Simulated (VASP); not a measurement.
A run of VASP 6.6.1:

File INCAR:

```
SYSTEM = ErH
PREC = Accurate ; ENCUT = 690
EDIFF = 1E-6 ; ISMEAR = 0
SIGMA = 0.1 ; LREAL = .False.
LASPH = .True. ; NELM = 300
ALGO = All ; ISIF = 2
LWAVE = .False. ; LCHARG = .False.
GGA = PE ; NBANDS = 18
GGA_COMPAT = .False. ; LMAXMIX = 6
ISEARCH = 1 ; KPAR = 4
```

KPOINTS

```
regular mesh
0
Gamma
  6 6 6
  0 0 0
```

POSCAR

```
ErH
1.0
    3.1912991836      0.0000000000      0.0000000000
    0.0000000000      3.1912991836      0.0000000000
    0.0000000000      0.0000000000      3.4251482921
Er H
1 1
Direct
    0.0000000000      0.0000000000      0.5000000000
    0.5000000000      0.5000000000      0.5000000000
```

Potentials or basis: VASP PAW PBE potentials, release 64 (Er, H).

Run with:

```bash
$ cat potpaw_PBE.64/Er/POTCAR potpaw_PBE.64/H/POTCAR > POTCAR
$ mpirun -np 4 vasp_std > vasp.out
```

Hardware: 4 MPI ranks on AMD EPYC 7R43 64-Core Processor (Zen 3), on a shared host.

Task: How long does it take, and how much memory?

Result: Run time: 3.3 min on 4 MPI ranks on AMD EPYC 7R43 64-Core Processor (Zen 3) (shared host), peak memory 0.19 GiB a rank. Counts: scf iterations 67, k points 40.
